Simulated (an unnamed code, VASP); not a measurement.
**KMgF3 in VASP and in the unnamed code**

The input INCAR:

```
SYSTEM = KMgF3
ALGO     = Normal         ! electronic algorithm
EDIFF    = 1E-6           ! SCF threshold, eV
ENCUT    = 600            ! plane-wave cutoff, eV
GGA      = PS             ! functional
GGA_COMPAT= .FALSE.      
ISIF     = 2              ! what is computed and relaxed
ISMEAR   = 0              ! smearing method
LASPH    = .TRUE.         ! aspherical terms in the spheres
LCHARG   = .FALSE.        ! write CHGCAR
LREAL    = .FALSE.        ! projectors in reciprocal space
LWAVE    = .FALSE.        ! write WAVECAR
NBANDS   = 24             ! bands
NELM     = 120            ! most SCF steps
PREC     = Accurate       ! precision mode
SIGMA    = 0.05           ! smearing width, eV
```

Contents of KPOINTS:

```
k-points
0
G
  6 6 6
  0 0 0
```

File POSCAR:

```
KMgF3
1.0
    4.0403577290      0.4857908120      0.4857908120
    0.4857908120      4.0403577290      0.4857908120
    0.4857908120      0.4857908120      4.0403577290
K Mg F
1 1 3
Direct
    0.5000000000      0.5000000000      0.5000000000
    0.0000000000      0.0000000000      0.0000000000
    0.5000000000      0.0000000000      0.0000000000
    0.0000000000      0.5000000000      0.0000000000
    0.0000000000      0.0000000000      0.5000000000
```

Input for the unnamed code:

```yaml
crystal:
  lattice:
    - [4.040357729, 0.485790812, 0.485790812]
    - [0.485790812, 4.040357729, 0.485790812]
    - [0.485790812, 0.485790812, 4.040357729]
  atoms:
    - { symbol: K, position: [0.5, 0.5, 0.5] }
    - { symbol: Mg, position: [0.0, 0.0, 0.0] }
    - { symbol: F, position: [0.5, 0.0, 0.0] }
    - { symbol: F, position: [0.0, 0.5, 0.0] }
    - { symbol: F, position: [0.0, 0.0, 0.5] }
basis:
  ecutwfc: 420
kpoints:
  mp_grid: { grid: [6, 6, 6] }
hamiltonian:
  xc: pbesol
scf:
  occupations: { method: gaussian, width: 0.05 }
output:
  forces: true
  stress: true
  eigenvalues: true
```

Alike in both runs: task single point; functional PBEsol; k mesh 6 × 6 × 6; occupations gaussian, width 0.05 eV; no spin polarisation.

```csv
,VASP,unnamed code
version,VASP 6.6.1,unnamed code
potentials or method,"VASP PAW PBE potentials, release 64 (K_sv, Mg, F)","scalar-relativistic, plane waves, PAW"
plane-wave cutoff (eV),600,420
valence electrons in the cell,32,40
```

|  | VASP | unnamed code | unnamed code less VASP |
| --- | --- | --- | --- |
| gap on the k mesh at the Fermi level (eV) | 5.35 | 5.38 | +0.026 |
| least direct gap on the mesh (eV) | 5.39 | 5.42 | +0.027 |
| pressure (GPa) | 3.6 | 4.0 | +0.33 |
| traceless stress, the component that is largest in VASP (GPa) | -11.54 | -11.34 | +0.205 |

VASP's potentials were made for PBE, not for PBEsol. VASP's potentials hold 32 valence electrons a cell and the unnamed code's 40, so a difference there can come from the potentials and not from the codes.

How long it took:

|  | VASP | unnamed code |
| --- | --- | --- |
| wall time | not given | 2.9 s |
| run on | 1 core | 1 thread |
| processor | Intel Xeon 8259CL | Arm Neoverse V1 |
| launch command | `mpirun -np 1 vasp_std > vasp.out` | `dft run input.yaml --threads 1 --pin off --max-ram 2560MiB --backend cpu --events-out ev --progress --plain --runs-dir out` |

Each time is that of a single run on a shared host, so it is rough. A time includes anything else that the run computed. The unnamed code was a development build.
